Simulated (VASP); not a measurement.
# Si2Ge2H in VASP: notebook

The runs below take Si2Ge2H through single point, with PBE.

All numbers are computed with VASP 6.6.1; they aren't measurements. Logs are shortened: lines on timing, memory, paths and dates and some standing lists are left out, and cuts for length are marked.

## Step 1: The cell of the first run

The cell holds a wire or tube with vacuum around it, 20 atoms: a = 25.400 Å, b = 9.900 Å, c = 6.829 Å, α = 90.00°, β = 90.00°, γ = 90.00°.

## Step 2: Single point, PBE

INCAR reads:

```
SYSTEM = Si2Ge2H
PREC = Accurate
ENCUT = 520
EDIFF = 1E-6
ISMEAR = 0
SIGMA = 0.05
LREAL = Auto
LASPH = .TRUE.
NELM = 100
ALGO = Normal
ISIF = 2
LWAVE = .FALSE.
LCHARG = .FALSE.
GGA = PE
NBANDS = 90
```

KPOINTS reads:

```
regular mesh
0
G
  1 1 8
  0 0 0
```

POSCAR reads:

```
Si2Ge2H
1.0
   25.4000000000      0.0000000000      0.0000000000
    0.0000000000      9.9000000000      0.0000000000
    0.0000000000      0.0000000000      6.8293676362
Si Ge H
8 8 4
Direct
    0.6937614684      0.4693667363      0.3336952101
    0.7695814360      0.4695524215      0.8379542566
    0.5386676888      0.4702188224      0.3336724197
    0.6163295620      0.4711765973      0.8328168199
    0.3836704380      0.4711765973      0.3328168199
    0.4613323112      0.4702188224      0.8336724197
    0.2304185640      0.4695524215      0.3379542566
    0.3062385316      0.4693667363      0.8336952101
    0.7693378057      0.5293377412      0.1614497065
    0.6164438513      0.5275137463      0.1668342257
    0.6937230575      0.5295768570      0.6668927147
    0.4613476328      0.5297902412      0.1661203214
    0.5386523672      0.5297902412      0.6661203214
    0.3062769425      0.5295768570      0.1668927147
    0.3835561487      0.5275137463      0.6668342257
    0.2306621943      0.5293377412      0.6614497065
    0.8196458711      0.5037456019      0.7312235973
    0.1803541289      0.5037456019      0.2312235973
    0.8212858082      0.4984763682      0.2728892372
    0.1787141918      0.4984763682      0.7728892372
```

Potentials or basis: VASP PAW PBE potentials, release 64 (Si, Ge_d, H).

Started as:

```
cat potpaw_PBE.64/Si/POTCAR potpaw_PBE.64/Ge_d/POTCAR potpaw_PBE.64/H/POTCAR > POTCAR
mpirun -np 1 vasp_std > vasp.out
```

OUTCAR:

```text
SYSTEM = Si2Ge2H
   PREC = Accurate
   ENCUT = 520
   EDIFF = 1E-6
   ISMEAR = 0
   LREAL = Auto
   LASPH = .TRUE.
   NELM = 100
   ISIF = 2
   GGA = PE

 ion  position               nearest neighbor table
   1  0.694  0.469  0.334-   9 2.33  10 2.34  11 2.35
   2  0.770  0.470  0.838-  17 1.50   9 2.29  11 2.33
   3  0.539  0.470  0.334-  13 2.35  12 2.35  10 2.35
   4  0.616  0.471  0.833-  11 2.34  10 2.35  13 2.35
   5  0.384  0.471  0.333-  14 2.34  15 2.35  12 2.35
   6  0.461  0.470  0.834-  12 2.35  13 2.35  15 2.35
[... 8 lines left out ...]
  15  0.384  0.528  0.667-   8 2.34   5 2.35   6 2.35
  16  0.231  0.529  0.661-  20 1.55   7 2.29   8 2.33
  17  0.820  0.504  0.731-   2 1.50
  18  0.180  0.504  0.231-   7 1.50
  19  0.821  0.498  0.273-   9 1.55
  20  0.179  0.498  0.773-  16 1.55

  LATTYP: Found a simple orthorhombic cell.
 ALAT       =     6.8293676362
 B/A-ratio  =     1.4496217699
 C/A-ratio  =     3.7192316116

  Lattice vectors:

 A1 = (   0.0000000000,   0.0000000000,  -6.8293676362)
 A2 = (   0.0000000000,   9.9000000000,   0.0000000000)
 A3 = (  25.4000000000,   0.0000000000,   0.0000000000)

Analysis of symmetry for initial positions (statically):
=====================================================================
 Subroutine PRICEL returns:
 Original cell was already a primitive cell.

 Routine SETGRP: Setting up the symmetry group for a
 simple orthorhombic supercell.

 Subroutine GETGRP returns: Found  2 space group operations
 (whereof  1 operations were pure point group operations)
 out of a pool of  8 trial point group operations.

The static configuration has the point symmetry C_1 .
 The point group associated with its full space group is C_1h.

Analysis of symmetry for dynamics (positions and initial velocities):
=====================================================================
 Subroutine PRICEL returns:
 Original cell was already a primitive cell.

 Routine SETGRP: Setting up the symmetry group for a
 simple orthorhombic supercell.

 Subroutine GETGRP returns: Found  2 space group operations
 (whereof  1 operations were pure point group operations)
 out of a pool of  8 trial point group operations.

The dynamic configuration has the point symmetry C_1 .
 The point group associated with its full space group is C_1h.

 Subroutine INISYM returns: Found  2 space group operations
 (whereof  1 operations are pure point group operations),
 and found     1 'primitive' translations

----------------------------------------------------------------------------------------

                                     Primitive cell

  volume of cell :    1717.3128

  direct lattice vectors                    reciprocal lattice vectors
    25.400000000  0.000000000  0.000000000     0.039370079  0.000000000  0.000000000
     0.000000000  9.900000000  0.000000000     0.000000000  0.101010101  0.000000000
     0.000000000  0.000000000  6.829367636     0.000000000  0.000000000  0.146426441

  length of vectors
    25.400000000  9.900000000  6.829367636     0.039370079  0.101010101  0.146426441

  position of ions in fractional coordinates (direct lattice)
     0.693761468  0.469366736  0.333695210
     0.769581436  0.469552421  0.837954257
     0.538667689  0.470218822  0.333672420
     0.616329562  0.471176597  0.832816820
     0.383670438  0.471176597  0.332816820
     0.461332311  0.470218822  0.833672420
[... 12 lines left out ...]
     0.821285808  0.498476368  0.272889237
     0.178714192  0.498476368  0.772889237

  ion indices of the primitive-cell ions
   primitive index   ion index
                 1           1
                 2           2
                 3           3
                 4           4
                 5           5
                 6           6
[... 12 lines left out ...]
                19          19
                20          20

----------------------------------------------------------------------------------------

 KPOINTS: regular mesh

Automatic generation of k-mesh.
 Grid dimensions read from file:
 generate k-points for:    1    1    8

 Generating k-lattice:

  Cartesian coordinates                     Fractional coordinates (reciprocal lattice)
     0.039370079  0.000000000  0.000000000     1.000000000  0.000000000  0.000000000
     0.000000000  0.101010101  0.000000000     0.000000000  1.000000000  0.000000000
     0.000000000  0.000000000  0.018303305     0.000000000  0.000000000  0.125000000

  Length of vectors
     0.039370079  0.101010101  0.018303305

  Shift w.r.t. Gamma in fractional coordinates (k-lattice)
     0.000000000  0.000000000  0.000000000

 Subroutine IBZKPT returns following result:
 ===========================================

 Found      5 irreducible k-points:

 Following reciprocal coordinates:
            Coordinates               Weight
  0.000000  0.000000  0.000000      1.000000
  0.000000  0.000000  0.125000      2.000000
  0.000000  0.000000  0.250000      2.000000
  0.000000  0.000000  0.375000      2.000000
  0.000000  0.000000  0.500000      1.000000
   k-points           NKPTS =      5   k-points in BZ     NKDIM =      5   number of bands    NBANDS=     90
   number of dos      NEDOS =    301   number of ions     NIONS =     20
   total plane-waves  NPLWV = 829440
   dimension x,y,z NGX =   192 NGY =   80 NGZ =   54
   dimension x,y,z NGXF=   384 NGYF=  160 NGZF=  108
   ions per type =               8   8   4
   NGX,Y,Z   is equivalent  to a cutoff of  12.57, 13.43, 13.15 a.u.
   NGXF,Y,Z  is equivalent  to a cutoff of  25.13, 26.87, 26.29 a.u.
 SYSTEM =  Si2Ge2H
   PREC   = accura    normal or accurate (medium, high low for compatibility)
   ISTART =      0    job   : 0-new  1-cont  2-samecut
   ICHARG =      2    charge: 1-file 2-atom 10-const
   ISPIN  =      1    spin polarized calculation?
   LNONCOLLINEAR =      F non collinear calculations
   LSORBIT =      F    spin-orbit coupling
   LASPH  =      T    aspherical Exc in radial PAW
   ENCUT  =  520.0 eV  38.22 Ry    6.18 a.u.  47.23 18.41 12.70*2*pi/ulx,y,z
   NELM   =    100;   NELMIN=  2; NELMDL= -5     # of ELM steps
   EDIFF  = 0.1E-05   stopping-criterion for ELM
   LREAL  =      T    real-space projection
   EDIFFG = 0.1E-04   stopping-criterion for IOM
   NSW    =      0    number of steps for IOM
   IBRION =     -1    ionic relax: 0-MD 1-quasi-New 2-CG
   NFREE  =      0    steps in history (QN), initial steepest desc. (CG)
   ISIF   =      2    stress and relaxation
   ISYM   =      2    0-nonsym 1-usesym 2-fastsym
   POTIM  = 0.5000    time-step for ionic-motion
   TEBEG  =    0.0;   TEEND  =   0.0 temperature during run
   PSTRESS=    0.0 pullay stress
   NELECT =     148.0000    total number of electrons
   NUPDOWN=      -1.0000    fix difference up-down
   EMIN   =  10.00;   EMAX   =-10.00  energy-range for DOS
   EFERMI =   0.00;   METHOD = LEGACY
   ISMEAR =     0;   SIGMA  =   0.05  broadening in eV -4-tet -1-fermi 0-gaus
   EFERMI_NEDOS =   21; number of points for ismear=-14 and -15
   IALGO  =     38    algorithm
   IMIX   =      4    mixing-type and parameters
     AMIX     =   0.40;   BMIX     =  1.00
     AMIX_MAG =   1.60;   BMIX_MAG =  1.00
  volume/ion in A,a.u.               =      85.87       579.45
  Fermi-wavevector in a.u.,A,eV,Ry     =   0.723123  1.366505  7.114583  0.522907
  Thomas-Fermi vector in A             =   1.813260
   LORBIT       =      0    0 simple, 1 ext, 2 COOP (PROOUT), +10 PAW based schemes
   GGA     = PE    functional components
   LHFCALC =     F    Hartree Fock is set to
   AEXX    =    0.0000 exact exchange contribution
   IVDW    =     0    specifies the selected vdW correction
   LEPSILON=     F    determine dielectric tensor
   LRPA    =     F    only Hartree local field effects (RPA)
 non-spin polarized calculation
 Gauss-broadening in eV      SIGMA  =   0.05
  energy-cutoff  :      520.00
  volume of cell :     1717.31
 maximum number of plane-waves:     46303
 NGX is ok and might be reduce to   192
   NGX = 95   NGY = 37   NGZ = 25

 number of electron     147.9999980 magnetization

 Free energy of the ion-electron system (eV)
  ---------------------------------------------------
  ext. energy  EPLUGINS =         0.00000000
  ---------------------------------------------------
  free energy    TOTEN  =       -82.32540862 eV

  energy without entropy =      -82.32018608  energy(sigma->0) =      -82.32279735

 E-fermi :  -2.4810     XC(G=0):  -3.1178

 val. band max:       -2.5084134300   @ k =   0.0000   0.0000   0.0000
 cond. band min:      -2.4536064634   @ k =   0.0000   0.0000   0.0000
 fundamental gap:      0.0548069666
 Fermi energy:        -2.4810099467

 k-point     1 :       0.0000    0.0000    0.0000
  band No.  band energies     occupation
      1     -26.9181      2.00000
      2     -26.9181      2.00000
      3     -26.9026      2.00000
      4     -26.9017      2.00000
      5     -26.8973      2.00000
      6     -26.8973      2.00000
[... 78 lines left out ...]
     85       0.1757      0.00000
     86       0.6691      0.00000

 k-point     2 :       0.0000    0.0000    0.1250
  band No.  band energies     occupation
      1     -26.9181      2.00000
      2     -26.9181      2.00000
      3     -26.9024      2.00000
      4     -26.9016      2.00000
      5     -26.8974      2.00000
      6     -26.8973      2.00000
[... 78 lines left out ...]
     85       0.0269      0.00000
     86       0.2103      0.00000

 k-point     3 :       0.0000    0.0000    0.2500
  band No.  band energies     occupation
      1     -26.9180      2.00000
      2     -26.9180      2.00000
      3     -26.9021      2.00000
      4     -26.9015      2.00000
      5     -26.8974      2.00000
      6     -26.8973      2.00000
[... 78 lines left out ...]
     85      -0.0164      0.00000
     86       0.0294      0.00000

 k-point     4 :       0.0000    0.0000    0.3750
  band No.  band energies     occupation
      1     -26.9180      2.00000
      2     -26.9180      2.00000
      3     -26.9017      2.00000
      4     -26.9014      2.00000
      5     -26.8974      2.00000
      6     -26.8973      2.00000
[... 78 lines left out ...]
     85      -0.0893      0.00000
     86      -0.0165      0.00000

 k-point     5 :       0.0000    0.0000    0.5000
  band No.  band energies     occupation
      1     -26.9180      2.00000
      2     -26.9180      2.00000
      3     -26.9015      2.00000
      4     -26.9015      2.00000
      5     -26.8973      2.00000
      6     -26.8973      2.00000
[... 78 lines left out ...]
     85      -0.0854      0.00000
     86      -0.0854      0.00000
 [bands above 86 left out]

------------------------ aborting loop because EDIFF is reached ----------------------------------------

  FORCE on cell =-STRESS in cart. coord.  units (eV):
  Direction    XX          YY          ZZ          XY          YZ          ZX
  --------------------------------------------------------------------------------------
  -------------------------------------------------------------------------------------
  Total       -0.3762668     -0.0004455     -0.3135084      0.0000000      0.0131507      0.0000000
  in kB       -0.3510404     -0.0004156     -0.2924895      0.0000000      0.0122690      0.0000000
  external PRESSURE =      -0.2146485 kB  Pullay stress =       0.0000000 kB

 VOLUME and BASIS-vectors are now :
 -----------------------------------------------------------------------------
  energy-cutoff  :      520.00
  volume of cell :     1717.31
      direct lattice vectors                 reciprocal lattice vectors
    25.400000000  0.000000000  0.000000000     0.039370079  0.000000000  0.000000000
     0.000000000  9.900000000  0.000000000     0.000000000  0.101010101  0.000000000
     0.000000000  0.000000000  6.829367636     0.000000000  0.000000000  0.146426441

 POSITION                                       TOTAL-FORCE (eV/Angst)
 -----------------------------------------------------------------------------------
     17.62154      4.64673      2.27893         0.003187      0.011259     -0.002784
     19.54737      4.64857      5.72270         0.006395      0.007475     -0.003033
     13.68216      4.65517      2.27877        -0.003619      0.006974     -0.000933
     15.65477      4.66465      5.68761         0.002369      0.003761      0.000377
      9.74523      4.66465      2.27293        -0.002369      0.003761      0.000377
     11.71784      4.65517      5.69346         0.003619      0.006974     -0.000933
[... 12 lines left out ...]
     20.86066      4.93492      1.86366        -0.024969      0.008849     -0.014137
      4.53934      4.93492      5.27834         0.024969      0.008849     -0.014137
 -----------------------------------------------------------------------------------
    total drift:                                0.000000      0.005004     -0.000484

  FREE ENERGIE OF THE ION-ELECTRON SYSTEM (eV)
  ---------------------------------------------------
  free  energy   TOTEN  =       -82.3254086171 eV

  energy  without entropy=      -82.3201860798  energy(sigma->0) =      -82.32279735
```

Run time: 25 min. Hardware: 1 thread of Intel Xeon 6975P-C (Granite Rapids), shared host; peak memory 1.7 GiB.

What came out:

| Quantity | Value |
| --- | --- |
| Free energy | -82.3254 eV |
| Largest force | 0.030 eV/Å |
| Band gap on the k mesh | 0.05 eV |

Forces in eV/Å, atoms in the order of the input:
```
Si   0.003  0.011 -0.003
Si   0.006  0.007 -0.003
Si  -0.004  0.007 -0.001
Si   0.002  0.004  0.000
Si  -0.002  0.004  0.000
Si   0.004  0.007 -0.001
Si  -0.006  0.007 -0.003
Si  -0.003  0.011 -0.003
Ge   0.013 -0.014  0.012
Ge  -0.001 -0.003  0.002
Ge   0.002 -0.010  0.001
Ge   0.001 -0.008  0.001
Ge  -0.001 -0.008  0.001
Ge  -0.002 -0.010  0.001
Ge   0.001 -0.003  0.002
Ge  -0.013 -0.014  0.012
H   -0.012 -0.004  0.006
H    0.012 -0.004  0.006
H   -0.025  0.009 -0.014
H    0.025  0.009 -0.014
```

## Step 3: Single point, PBE

INCAR reads:

```
PREC     = Accurate       # precision mode
ENCUT    = 520            # plane-wave cutoff, eV
EDIFF    = 1E-6           # SCF threshold, eV
ISMEAR   = 0              # smearing method
SIGMA    = 0.05           # smearing width, eV
LREAL    = Auto         
LASPH    = T              # aspherical terms in the spheres
NELM     = 100            # most SCF steps
ALGO     = Normal         # electronic algorithm
ISIF     = 2              # what is computed and relaxed
LWAVE    = F              # write WAVECAR
LCHARG   = F              # write CHGCAR
GGA      = PE             # functional
NBANDS   = 90             # bands
```

KPOINTS reads:

```
Automatic mesh
0
Gamma
  1 1 8
```

POSCAR reads:

```
Si2Ge2H
1.0
   25.4000000000      0.0000000000      0.0000000000
    0.0000000000      9.9000000000      0.0000000000
    0.0000000000      0.0000000000      6.8278463696
Si Ge H
8 8 4
Direct
    0.6939989636      0.4707655005      0.3333333333
    0.7715985490      0.4707655005      0.8333333333
    0.5387997927      0.4707655005      0.3333333333
    0.6163993781      0.4707655005      0.8333333333
    0.3836006219      0.4707655005      0.3333333333
    0.4612002073      0.4707655005      0.8333333333
    0.2284014510      0.4707655005      0.3333333333
    0.3060010364      0.4707655005      0.8333333333
    0.7715985490      0.5292344995      0.1666666667
    0.6163993781      0.5292344995      0.1666666667
    0.6939989636      0.5292344995      0.6666666667
    0.4612002073      0.5292344995      0.1666666667
    0.5387997927      0.5292344995      0.6666666667
    0.3060010364      0.5292344995      0.1666666667
    0.3836006219      0.5292344995      0.6666666667
    0.2284014510      0.5292344995      0.6666666667
    0.8208334222      0.5078625254      0.7275877658
    0.1791665778      0.5078625254      0.2275877658
    0.8224855991      0.4908926080      0.2759607432
    0.1775144009      0.4908926080      0.7759607432
```

Potentials or basis: VASP PAW PBE potentials, release 64 (Si, Ge_d, H).

Started as:

```
cat potpaw_PBE.64/Si/POTCAR potpaw_PBE.64/Ge_d/POTCAR potpaw_PBE.64/H/POTCAR > POTCAR
mpirun -np 1 vasp_std > vasp.out
```

Run time: 25 min. Hardware: 1 thread of Intel Xeon Platinum 8488C (Sapphire Rapids), shared host; peak memory 1.8 GiB.

Results (log left out):

* Free energy: -82.2650 eV
* Largest force: 0.745 eV/Å
* Band gap on the k mesh: 0.04 eV

Forces on the atoms (eV/Å):
```
Si   0.132  0.011 -0.102
Si  -0.378  0.073  0.638
Si  -0.022 -0.004  0.041
Si   0.076  0.007  0.001
Si  -0.076  0.007  0.001
Si   0.022 -0.004  0.041
Si   0.378  0.073  0.638
Si  -0.132  0.011 -0.102
Ge  -0.351 -0.099 -0.619
Ge   0.069 -0.003 -0.006
Ge   0.118 -0.013  0.109
Ge   0.023  0.007 -0.042
Ge  -0.023  0.007 -0.042
Ge  -0.118 -0.013  0.109
Ge  -0.069 -0.003 -0.006
Ge   0.351 -0.099 -0.619
H    0.175  0.064 -0.129
H   -0.175  0.064 -0.129
H    0.149 -0.042  0.110
H   -0.149 -0.042  0.110
```

Levels at points of the mesh, in eV from the valence-band top:
```
           k point  band 70  band 71  band 72  band 73  band 74  band 75  band 76  band 77  band 78  band 79
(0.00, 0.00, 0.00)    -1.04    -0.90    -0.68    -0.50     0.00     0.04     0.46     0.65     0.74     1.52
(0.00, 0.00, 0.50)    -1.87    -1.47    -1.47    -1.10    -1.10     0.83     0.83     1.34     1.34     1.71
```
